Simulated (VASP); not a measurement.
GaN, 4 atoms in the cell. The structure is hexagonal, space group P6_3mc (No. 186). Conventional cell: a = 3.228 Å, b = 3.228 Å, c = 5.243 Å, α = 90.00°, β = 90.00°, γ = 120.00°. Ga (site symmetry 3m) has 4 N at 1.97 to 1.98 Å within 2.6 Å. N (site symmetry 3m) has 4 Ga at 1.97 to 1.98 Å within 2.6 Å.  This cell differs from its parent crystal: strain +0.015 along x and y, +0.015 along z.

| Property | Result |
| --- | --- |
| Program | VASP 6.6.1 |
| Task | single point |
| Functional | r2SCAN |
| Potentials or basis | VASP PAW PBE potentials, release 64 (Ga_d, N_h) |
| Cutoff | 1460 eV |
| k mesh | 12 × 12 × 6 |
| Occupations | gaussian, width 0.05 eV |
| Spin | no spin polarisation |
| Dipole correction | no |
| Further INCAR settings | ALGO = Normal; EDIFF = 1e-06; NBANDS = 26 |

Potentials or basis: VASP PAW PBE potentials, release 64 (Ga_d, N_h).

The run is started by

```sh
$ cat potpaw_PBE.64/Ga_d/POTCAR potpaw_PBE.64/N_h/POTCAR > POTCAR
$ cp INCAR.step1 INCAR
$ mpirun -np 1 vasp_std > vasp.out
$ cp INCAR.step2 INCAR
$ mpirun -np 1 vasp_std > vasp.out
```

Hardware: 1 thread of Intel(R) Xeon(R) 6975P-C (Granite Rapids), on a shared host.

Q: Estimate the wall time of this run.

A: Run time: 15 min on 1 thread of Intel(R) Xeon(R) 6975P-C (Granite Rapids), on a shared host, peak memory 0.62 GiB. Counts: k points 76.
